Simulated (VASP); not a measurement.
# K2As3 (P-3m1) in VASP: a series of runs

The runs below take K2As3 through single point, relaxation of cell and atoms, with PBE.

All numbers are computed with VASP 6.6.1; they aren't measurements. Logs are shortened: lines on timing, memory, paths and dates and some standing lists are left out, and cuts for length are marked.

### 1 The cell of the first run

The structure is trigonal, space group P-3m1 (No. 164). Conventional cell: a = 4.618 Å, b = 4.618 Å, c = 7.184 Å, α = 90.00°, β = 90.00°, γ = 120.00°. Within 3.7 Å of K (site symmetry 3m) lie 7 As at 2.78 to 3.19 Å. As (site symmetry -3m) has 6 K at 3.19 Å and 6 As at 3.69 Å within 4.2 Å. As (site symmetry 3m) has 4 K at 2.78 to 2.87 Å and 6 As at 3.38 to 3.69 Å within 3.7 Å.

### 2 Single point, PBE

Input file INCAR:

```
SYSTEM = K2As3
  PREC = Accurate
  ENCUT = 520
  EDIFF = 1E-7
  ISMEAR = 0
  SIGMA = 0.1
  LREAL = .FALSE.
  LASPH = .TRUE.
  NELM = 100
  ALGO = Normal
  ISIF = 2
  LWAVE = .FALSE.
  LCHARG = .FALSE.
  GGA = PE
  NBANDS = 24
```

Input file KPOINTS:

```
regular mesh
0
G
  6 6 4
  0 0 0
```

Input file POSCAR:

```
K2As3
1.0
    4.6177653564      0.0000000000      0.0000000000
   -2.3088826782      3.9991021073      0.0000000000
    0.0000000000      0.0000000000      7.1844928006
K As
2 3
Direct
    0.3333333333      0.6666666667      0.2450000000
    0.6666666667      0.3333333333      0.7550000000
    0.0000000000      0.0000000000      0.0000000000
    0.3333333333      0.6666666667      0.6450000000
    0.6666666667      0.3333333333      0.3550000000
```

Potentials or basis: VASP PAW PBE potentials, release 64 (K_sv, As).

Started as:

```sh
$ cat potpaw_PBE.64/K_sv/POTCAR potpaw_PBE.64/As/POTCAR > POTCAR
$ mpirun -np 1 vasp_std > vasp.out
```

OUTCAR:

```text
SYSTEM = K2As3
   PREC = Accurate
   ENCUT = 520
   EDIFF = 1E-7
   ISMEAR = 0
   LREAL = .FALSE.
   LASPH = .TRUE.
   NELM = 100
   ISIF = 2
   GGA = PE

 ion  position               nearest neighbor table
   1  0.333  0.667  0.245-   5 2.78   5 2.78   5 2.78   4 2.87   3 3.19   3 3.19   3 3.19
   2  0.667  0.333  0.755-   4 2.78   4 2.78   4 2.78   5 2.87   3 3.19   3 3.19   3 3.19
   3  0.000  0.000  0.000-   1 3.19   2 3.19   1 3.19   2 3.19   2 3.19   1 3.19
   4  0.333  0.667  0.645-   2 2.78   2 2.78   2 2.78   1 2.87
   5  0.667  0.333  0.355-   1 2.78   1 2.78   1 2.78   2 2.87

  LATTYP: Found a hexagonal cell.
 ALAT       =     4.6177653564
 C/A-ratio  =     1.5558375634

  Lattice vectors:

 A1 = (   4.6177653564,   0.0000000000,   0.0000000000)
 A2 = (  -2.3088826782,   3.9991021073,   0.0000000000)
 A3 = (   0.0000000000,   0.0000000000,   7.1844928006)

Analysis of symmetry for initial positions (statically):
=====================================================================
 Subroutine PRICEL returns:
 Original cell was already a primitive cell.

 Routine SETGRP: Setting up the symmetry group for a
 hexagonal supercell.

 Subroutine GETGRP returns: Found 12 space group operations
 (whereof 12 operations were pure point group operations)
 out of a pool of 24 trial point group operations.

The static configuration has the point symmetry D_3d.

Analysis of symmetry for dynamics (positions and initial velocities):
=====================================================================
 Subroutine PRICEL returns:
 Original cell was already a primitive cell.

 Routine SETGRP: Setting up the symmetry group for a
 hexagonal supercell.

 Subroutine GETGRP returns: Found 12 space group operations
 (whereof 12 operations were pure point group operations)
 out of a pool of 24 trial point group operations.

The dynamic configuration has the point symmetry D_3d.

 Subroutine INISYM returns: Found 12 space group operations
 (whereof 12 operations are pure point group operations),
 and found     1 'primitive' translations

----------------------------------------------------------------------------------------

                                     Primitive cell

  volume of cell :     132.6754

  direct lattice vectors                    reciprocal lattice vectors
     4.617765356  0.000000000  0.000000000     0.216554962  0.125028065  0.000000000
    -2.308882678  3.999102107  0.000000000     0.000000000  0.250056131  0.000000000
     0.000000000  0.000000000  7.184492801     0.000000000  0.000000000  0.139188670

  length of vectors
     4.617765356  4.617765356  7.184492801     0.250056131  0.250056131  0.139188670

  position of ions in fractional coordinates (direct lattice)
     0.333333333  0.666666667  0.245000000
     0.666666667  0.333333333  0.755000000
     0.000000000  0.000000000  0.000000000
     0.333333333  0.666666667  0.645000000
     0.666666667  0.333333333  0.355000000

  ion indices of the primitive-cell ions
   primitive index   ion index
                 1           1
                 2           2
                 3           3
                 4           4
                 5           5

----------------------------------------------------------------------------------------

 KPOINTS: regular mesh

Automatic generation of k-mesh.
 Grid dimensions read from file:
 generate k-points for:    6    6    4

 Generating k-lattice:

  Cartesian coordinates                     Fractional coordinates (reciprocal lattice)
     0.036092494  0.020838011  0.000000000     0.166666667  0.000000000  0.000000000
     0.000000000  0.041676022  0.000000000     0.000000000  0.166666667  0.000000000
     0.000000000  0.000000000  0.034797168     0.000000000  0.000000000  0.250000000

  Length of vectors
     0.041676022  0.041676022  0.034797168

  Shift w.r.t. Gamma in fractional coordinates (k-lattice)
     0.000000000  0.000000000  0.000000000

 Subroutine IBZKPT returns following result:
 ===========================================

 Found     24 irreducible k-points:

 Following reciprocal coordinates:
            Coordinates               Weight
  0.000000  0.000000  0.000000      1.000000
  0.166667  0.000000  0.000000      6.000000
  0.333333  0.000000  0.000000      6.000000
  0.500000  0.000000  0.000000      3.000000
  0.166667  0.166667  0.000000      6.000000
  0.333333  0.166667  0.000000     12.000000
[... 16 lines left out ...]
  0.333333  0.166667  0.500000     12.000000
  0.333333  0.333333  0.500000      2.000000
   k-points           NKPTS =     24   k-points in BZ     NKDIM =     24   number of bands    NBANDS=     24
   number of dos      NEDOS =    301   number of ions     NIONS =      5
   total plane-waves  NPLWV =  69984
   dimension x,y,z NGX =    36 NGY =   36 NGZ =   54
   dimension x,y,z NGXF=    72 NGYF=   72 NGZF=  108
   ions per type =               2   3
   NGX,Y,Z   is equivalent  to a cutoff of  12.96, 12.96, 12.50 a.u.
   NGXF,Y,Z  is equivalent  to a cutoff of  25.92, 25.92, 24.99 a.u.
 SYSTEM =  K2As3
   PREC   = accura    normal or accurate (medium, high low for compatibility)
   ISTART =      0    job   : 0-new  1-cont  2-samecut
   ICHARG =      2    charge: 1-file 2-atom 10-const
   ISPIN  =      1    spin polarized calculation?
   LNONCOLLINEAR =      F non collinear calculations
   LSORBIT =      F    spin-orbit coupling
   LASPH  =      T    aspherical Exc in radial PAW
   ENCUT  =  520.0 eV  38.22 Ry    6.18 a.u.   8.59  8.59 13.36*2*pi/ulx,y,z
   NELM   =    100;   NELMIN=  2; NELMDL= -5     # of ELM steps
   EDIFF  = 0.1E-06   stopping-criterion for ELM
   LREAL  =      F    real-space projection
   EDIFFG = 0.1E-05   stopping-criterion for IOM
   NSW    =      0    number of steps for IOM
   IBRION =     -1    ionic relax: 0-MD 1-quasi-New 2-CG
   NFREE  =      0    steps in history (QN), initial steepest desc. (CG)
   ISIF   =      2    stress and relaxation
   ISYM   =      2    0-nonsym 1-usesym 2-fastsym
   POTIM  = 0.5000    time-step for ionic-motion
   TEBEG  =    0.0;   TEEND  =   0.0 temperature during run
   PSTRESS=    0.0 pullay stress
   NELECT =      33.0000    total number of electrons
   NUPDOWN=      -1.0000    fix difference up-down
   EMIN   =  10.00;   EMAX   =-10.00  energy-range for DOS
   EFERMI =   0.00;   METHOD = LEGACY
   ISMEAR =     0;   SIGMA  =   0.10  broadening in eV -4-tet -1-fermi 0-gaus
   EFERMI_NEDOS =   21; number of points for ismear=-14 and -15
   IALGO  =     38    algorithm
   IMIX   =      4    mixing-type and parameters
     AMIX     =   0.40;   BMIX     =  1.00
     AMIX_MAG =   1.60;   BMIX_MAG =  1.00
  volume/ion in A,a.u.               =      26.54       179.07
  Fermi-wavevector in a.u.,A,eV,Ry     =   1.029554  1.945576 14.421936  1.059982
  Thomas-Fermi vector in A             =   2.163608
   LORBIT       =      0    0 simple, 1 ext, 2 COOP (PROOUT), +10 PAW based schemes
   GGA     = PE    functional components
   LHFCALC =     F    Hartree Fock is set to
   AEXX    =    0.0000 exact exchange contribution
   IVDW    =     0    specifies the selected vdW correction
   LEPSILON=     F    determine dielectric tensor
   LRPA    =     F    only Hartree local field effects (RPA)
 non-spin polarized calculation
 Gauss-broadening in eV      SIGMA  =   0.10
  energy-cutoff  :      520.00
  volume of cell :      132.68
 maximum number of plane-waves:      3609
 NGX is ok and might be reduce to    36

 number of electron      32.9999998 magnetization

 Free energy of the ion-electron system (eV)
  ---------------------------------------------------
  ext. energy  EPLUGINS =         0.00000000
  ---------------------------------------------------
  free energy    TOTEN  =       -12.00601009 eV

  energy without entropy =      -11.98293212  energy(sigma->0) =      -11.99447111

 E-fermi :   1.8324     XC(G=0):  -8.9360

 val. band max:        1.8037131449   @ k =  -0.1667   0.5000   0.2500
 cond. band min:       1.8569261414   @ k =   0.3333   0.1667   0.5000
 fundamental gap:      0.0532129965
 Fermi energy:         1.8324412244

 k-point     1 :       0.0000    0.0000    0.0000
  band No.  band energies     occupation
      1     -27.3508      2.00000
      2     -27.3337      2.00000
      3     -11.4406      2.00000
      4     -11.0407      2.00000
      5     -11.0407      2.00000
      6     -11.0009      2.00000
[... 16 lines left out ...]
     23       6.8899      0.00000
     24       7.3665      0.00000

 k-point     2 :       0.1667    0.0000    0.0000
  band No.  band energies     occupation
      1     -27.3475      2.00000
      2     -27.3324      2.00000
      3     -11.4210      2.00000
      4     -11.1571      2.00000
      5     -11.1049      2.00000
      6     -11.0586      2.00000
[... 16 lines left out ...]
     23       7.3771      0.00000
     24       8.1830      0.00000

 k-point     3 :       0.3333    0.0000    0.0000
  band No.  band energies     occupation
      1     -27.3401      2.00000
      2     -27.3303      2.00000
      3     -11.4648      2.00000
      4     -11.3719      2.00000
      5     -11.1494      2.00000
      6     -11.0915      2.00000
[... 16 lines left out ...]
     23       8.2310      0.00000
     24       8.4801      0.00000
[... 514 lines left out ...]
 k-point    23 :       0.3333    0.1667    0.5000
  band No.  band energies     occupation
      1     -27.3335      2.00000
      2     -27.3322      2.00000
      3     -11.5423      2.00000
      4     -11.4644      2.00000
      5     -11.1259      2.00000
      6     -11.1082      2.00000
[... 16 lines left out ...]
     23       8.4640      0.00000
     24       8.9775      0.00000

 k-point    24 :       0.3333    0.3333    0.5000
  band No.  band energies     occupation
      1     -27.3317      2.00000
      2     -27.3317      2.00000
      3     -11.4990      2.00000
      4     -11.4990      2.00000
      5     -11.2036      2.00000
      6     -11.1482      2.00000
[... 16 lines left out ...]
     23       9.0720      0.00000
     24       9.0721      0.00000

------------------------ aborting loop because EDIFF is reached ----------------------------------------

  FORCE on cell =-STRESS in cart. coord.  units (eV):
  Direction    XX          YY          ZZ          XY          YZ          ZX
  --------------------------------------------------------------------------------------
  -------------------------------------------------------------------------------------
  Total        8.4188815      8.4188815      0.6003802     -0.0000000      0.0000000      0.0000000
  in kB      101.6657127    101.6657127      7.2501411     -0.0000000      0.0000000      0.0000000
  external PRESSURE =      70.1938555 kB  Pullay stress =       0.0000000 kB

 VOLUME and BASIS-vectors are now :
 -----------------------------------------------------------------------------
  energy-cutoff  :      520.00
  volume of cell :      132.68
      direct lattice vectors                 reciprocal lattice vectors
     4.617765356  0.000000000  0.000000000     0.216554962  0.125028065  0.000000000
    -2.308882678  3.999102107  0.000000000     0.000000000  0.250056131  0.000000000
     0.000000000  0.000000000  7.184492801     0.000000000  0.000000000  0.139188670

 POSITION                                       TOTAL-FORCE (eV/Angst)
 -----------------------------------------------------------------------------------
     -0.00000      2.66607      1.76020         0.000000      0.000000     -1.865081
      2.30888      1.33303      5.42429        -0.000000      0.000000      1.865081
      0.00000      0.00000      0.00000         0.000000      0.000000      0.000000
     -0.00000      2.66607      4.63400         0.000000      0.000000     -0.676450
      2.30888      1.33303      2.55049        -0.000000     -0.000000      0.676450
 -----------------------------------------------------------------------------------
    total drift:                               -0.000000      0.000000     -0.000000

  FREE ENERGIE OF THE ION-ELECTRON SYSTEM (eV)
  ---------------------------------------------------
  free  energy   TOTEN  =       -12.0060100930 eV

  energy  without entropy=      -11.9829321202  energy(sigma->0) =      -11.99447111
```

Run time: 70 s. Hardware: 1 thread of Intel Xeon Platinum 8259CL at 2.50GHz (Skylake/Cascade Lake), shared host; peak memory 0.27 GiB.

Results:

| Quantity | Value |
| --- | --- |
| Free energy | -12.0060 eV |
| Pressure | 7.0 GPa |
| Largest force | 1.865 eV/Å |
| Band gap on the k mesh | zero (an odd number of electrons rules out a gap without spin polarisation) |

Forces in eV/Å, atoms in the order of the input:
```
K    0.000  0.000 -1.865
K    0.000  0.000  1.865
As   0.000  0.000  0.000
As   0.000  0.000 -0.676
As   0.000  0.000  0.676
```

Caveat: the stress differs along the axes, from 1 to 10 GPa; an odd number of electrons without spin polarisation forces a metal; a magnetic or distorted state may lie lower.

(Part 1 of 2 ends here.)

The gap in the log of VASP goes by the Fermi energy; the results here count the filled bands.